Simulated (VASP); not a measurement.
# Y2SiSb2 (a cell with a defect) in VASP: single point with PBEsol

Aim: the single point of Y2SiSb2 (a cell with a defect) with PBEsol.

Program: VASP 6.6.1. These are calculated values, not measurements. Logs are shortened: lines on timing, memory, paths and dates and some standing lists are left out, and cuts for length are marked.

## 1. The cell of the first run

The cell holds a defect, 5 atoms: a = 8.003 Å, b = 4.592 Å, c = 4.513 Å, α = 61.32°, β = 74.25°, γ = 91.80°.

## 2. Single point, PBEsol, non-collinear spin, zero start, spin-orbit coupling

Input file INCAR:

```
SYSTEM = Y2SiSb2
ALGO     = Normal         ! electronic algorithm
EDIFF    = 1E-6           ! SCF threshold, eV
ENCUT    = 400            ! plane-wave cutoff, eV
GGA      = PS             ! functional
GGA_COMPAT= .FALSE.      
ISIF     = 2              ! what is computed and relaxed
ISMEAR   = 0              ! smearing method
LASPH    = .TRUE.         ! aspherical terms in the spheres
LCHARG   = .FALSE.        ! write CHGCAR
LMAXMIX  = 4              ! l up to which the mixer works
LORBIT   = 11             ! projections on sites
LORBMOM  = .TRUE.       
LREAL    = .FALSE.        ! projectors in reciprocal space
LSORBIT  = .TRUE.         ! spin-orbit coupling
LWAVE    = .FALSE.        ! write WAVECAR
MAGMOM   = 0 0 0 0 0 0 0 0 0 0 0 0 0 0 0 ! initial moments
NBANDS   = 51             ! bands
NELM     = 200            ! most SCF steps
PREC     = Accurate       ! precision mode
SIGMA    = 0.1            ! smearing width, eV
```

Input file KPOINTS:

```
k-points
0
G
  2 4 4
  0 0 0
```

Input file POSCAR:

```
Y2SiSb2
1.0
   -3.3782670000      6.5105620000      3.2009260000
    3.2445280000     -0.0905650000      3.2483170000
    3.1963810000      3.1855470000     -0.0424180000
Sb Y Si
2 2 1
Direct
    0.0188455645      1.0271601165     -0.0095024372
    0.4931458457      0.4942413767      1.0053521002
    0.2476188917      0.7396058946      0.5365917568
    0.7516094438      0.2359452848      0.5107805665
    0.6309739566      0.8474799459      0.2712871468
```

Potentials or basis: VASP PAW PBE potentials, release 64 (Sb, Y_sv, Si).

Started as:

```
> cat potpaw_PBE.64/Sb/POTCAR potpaw_PBE.64/Y_sv/POTCAR potpaw_PBE.64/Si/POTCAR > POTCAR
> mpirun -np 1 vasp_ncl > vasp.out
```

OUTCAR:

```text
SYSTEM = Y2SiSb2
   EDIFF = 1E-6
   ENCUT = 400
   GGA = PS
   ISIF = 2
   ISMEAR = 0
   LASPH = .TRUE.
   LORBIT = 11
   LREAL = .FALSE.
   LSORBIT = .TRUE.
   NELM = 200
   PREC = Accurate

 ion  position               nearest neighbor table
   1  0.019  0.027  0.990-   5 2.94   3 3.07   3 3.16   4 3.25   3 3.26   4 3.29   4 3.45
   2  0.493  0.494  0.005-   5 2.75   5 2.79   5 3.00   3 3.12   4 3.26   3 3.26   4 3.29   4 3.32
                             3 3.32
   3  0.248  0.740  0.537-   5 2.90   1 3.07   2 3.12   1 3.16   1 3.26   2 3.26   2 3.32
   4  0.752  0.236  0.511-   5 2.76   5 2.79   5 2.85   1 3.25   2 3.26   1 3.29   2 3.29   2 3.32
                             1 3.45
   5  0.631  0.847  0.271-   2 2.75   4 2.76   2 2.79   4 2.79   4 2.85   3 2.90   1 2.94   2 3.00

  LATTYP: Found a triclinic cell.
 ALAT       =     4.6437231625
 B/A-ratio  =     0.9888678778
 C/A-ratio  =     1.9887825764
 COS(alpha) =     0.0010591087
 COS(beta)  =     0.4903060650
 COS(gamma) =     0.5225196209

  Lattice vectors:

 A1 = (   0.0481470000,  -3.2761120000,   3.2907350000)
 A2 = (   3.2445280000,  -0.0905650000,   3.2483170000)
 A3 = (  -6.5265010000,   0.0489030000,   6.5340790000)

Analysis of symmetry for initial positions (statically):
=====================================================================
 Subroutine PRICEL returns:
 Original cell was already a primitive cell.

 Routine SETGRP: Setting up the symmetry group for a
 triclinic supercell.

 Subroutine GETGRP returns: Found  1 space group operations
 (whereof  1 operations were pure point group operations)
 out of a pool of  2 trial point group operations.

The static configuration has the point symmetry C_1 .

Analysis of symmetry for dynamics (positions and initial velocities):
=====================================================================
 Subroutine PRICEL returns:
 Original cell was already a primitive cell.

 Routine SETGRP: Setting up the symmetry group for a
 triclinic supercell.

 Subroutine GETGRP returns: Found  1 space group operations
 (whereof  1 operations were pure point group operations)
 out of a pool of  2 trial point group operations.
[... 1439 lines left out ...]
  free  energy   TOTEN  =       -31.1401321174 eV

  energy  without entropy=      -31.1211188228  energy(sigma->0) =      -31.13062547

 orbital moment (x)

 # of ion     p       d       f       tot
 ------------------------------------------------
  1        -0.000  -0.000   0.000  -0.000
  2         0.000   0.000   0.000   0.000
  3         0.000  -0.000  -0.000  -0.000
  4         0.000   0.000   0.000   0.000
  5         0.000   0.000   0.000   0.000
 ------------------------------------------------
            0.000  -0.000  -0.000  -0.000

 orbital moment (y)

 # of ion     p       d       f       tot
 ------------------------------------------------
  1         0.000  -0.000   0.000   0.000
  2         0.000   0.000   0.000   0.000
  3         0.000  -0.000   0.000   0.000
  4        -0.000  -0.000   0.000  -0.000
  5        -0.000   0.000   0.000  -0.000
 ------------------------------------------------
            0.000  -0.000   0.000   0.000

 orbital moment (z)

 # of ion     p       d       f       tot
 ------------------------------------------------
  1         0.000  -0.000   0.000   0.000
  2        -0.000  -0.000   0.000  -0.000
  3         0.000  -0.000  -0.000  -0.000
  4         0.000   0.000  -0.000   0.000
  5        -0.000   0.000   0.000  -0.000
 ------------------------------------------------
            0.000  -0.000  -0.000  -0.000

 Spin-Orbit-Coupling matrix elements

 Ion:    1  E_soc:     -0.1286364
 l=   1
     0.0000000    -0.0213690    -0.0214621
    -0.0213690     0.0000000    -0.0213075
    -0.0214621    -0.0213075     0.0000000
 l=   2
     0.0000000    -0.0000197     0.0000000    -0.0000209    -0.0000381
    -0.0000197     0.0000000    -0.0000315    -0.0000181    -0.0000085
     0.0000000    -0.0000315     0.0000000    -0.0000343     0.0000000
    -0.0000209    -0.0000181    -0.0000343     0.0000000    -0.0000084
    -0.0000381    -0.0000085     0.0000000    -0.0000084     0.0000000
 l=   3
     0.0000000     0.0000000     0.0000000     0.0000000     0.0000000     0.0000000     0.0000000
     0.0000000     0.0000000     0.0000000     0.0000000     0.0000000     0.0000000     0.0000000
     0.0000000     0.0000000     0.0000000     0.0000000     0.0000000     0.0000000     0.0000000
     0.0000000     0.0000000     0.0000000     0.0000000     0.0000000     0.0000000     0.0000000
[... 69 lines left out ...]
 l=   2
     0.0000000     0.0000000     0.0000000     0.0000000     0.0000000
     0.0000000     0.0000000     0.0000000     0.0000000     0.0000000
     0.0000000     0.0000000     0.0000000     0.0000000     0.0000000
     0.0000000     0.0000000     0.0000000     0.0000000     0.0000000
     0.0000000     0.0000000     0.0000000     0.0000000     0.0000000
 l=   3
     0.0000000     0.0000000     0.0000000     0.0000000     0.0000000     0.0000000     0.0000000
     0.0000000     0.0000000     0.0000000     0.0000000     0.0000000     0.0000000     0.0000000
     0.0000000     0.0000000     0.0000000     0.0000000     0.0000000     0.0000000     0.0000000
     0.0000000     0.0000000     0.0000000     0.0000000     0.0000000     0.0000000     0.0000000
     0.0000000     0.0000000     0.0000000     0.0000000     0.0000000     0.0000000     0.0000000
     0.0000000     0.0000000     0.0000000     0.0000000     0.0000000     0.0000000     0.0000000
     0.0000000     0.0000000     0.0000000     0.0000000     0.0000000     0.0000000     0.0000000

 total charge

# of ion       s       p       d       f       tot
--------------------------------------------------
    1        1.133   1.341   0.018   0.000   2.492
    2        1.167   1.252   0.046   0.000   2.465
    3        2.184   6.236   0.954   0.026   9.401
    4        2.185   6.277   1.092   0.037   9.592
    5        0.836   0.841   0.000   0.000   1.677
--------------------------------------------------
tot          7.505  15.946   2.110   0.064  25.626

 magnetization (x)

# of ion       s       p       d       f       tot
--------------------------------------------------
    1       -0.000  -0.000   0.000   0.000  -0.000
    2        0.000  -0.000   0.000   0.000  -0.000
    3        0.000   0.000   0.000   0.000   0.000
    4       -0.000   0.000   0.000   0.000   0.000
    5       -0.000   0.000   0.000   0.000   0.000
--------------------------------------------------
tot         -0.000   0.000   0.000   0.000   0.000

 magnetization (y)

# of ion       s       p       d       f       tot
--------------------------------------------------
    1       -0.000   0.000   0.000   0.000   0.000
    2       -0.000   0.000  -0.000   0.000   0.000
    3       -0.000  -0.000  -0.000  -0.000  -0.000
    4        0.000   0.000   0.000   0.000   0.000
    5       -0.000   0.000   0.000   0.000   0.000
--------------------------------------------------
tot         -0.000   0.000   0.000   0.000   0.000

 magnetization (z)

# of ion       s       p       d       f       tot
--------------------------------------------------
    1       -0.000   0.000   0.000   0.000   0.000
    2        0.000  -0.000  -0.000   0.000  -0.000
    3        0.000   0.000   0.000   0.000   0.000
    4        0.000  -0.000  -0.000  -0.000  -0.000
    5        0.000   0.000   0.000   0.000   0.000
--------------------------------------------------
tot          0.000  -0.000  -0.000  -0.000  -0.000
```

It took 4.3 min on 1 thread of AMD EPYC 7R13 (Zen 3), shared host; peak memory 0.51 GiB.

Results:

```
Free energy                                           : -31.1401 eV
Pressure                                              : -1.1 GPa
Largest force                                         : 1.123 eV/Å
Net moment                                            : 0.00 μB per cell
Valence electrons inside the program's atomic spheres : Sb 2.49, 2.46; Y 9.40, 9.59; Si 1.68
```

Forces on the atoms (eV/Å):
```
Sb  -0.350  0.409 -0.190
Sb   0.341  0.289  0.026
Y    0.515 -0.970 -0.195
Y   -0.472  0.687  0.752
Si  -0.034 -0.414 -0.393
```

Moments on the atoms (μB; x, y, z):
```
Sb  0.00 0.00 0.00
Sb  0.00 0.00 0.00
Y   0.00 0.00 0.00
Y   0.00 0.00 0.00
Si  0.00 0.00 0.00
```

Caveat: the k points lie up to 0.42 Å⁻¹ apart; the PAW data sets were made with another functional, which shifts forces and pressure a little.
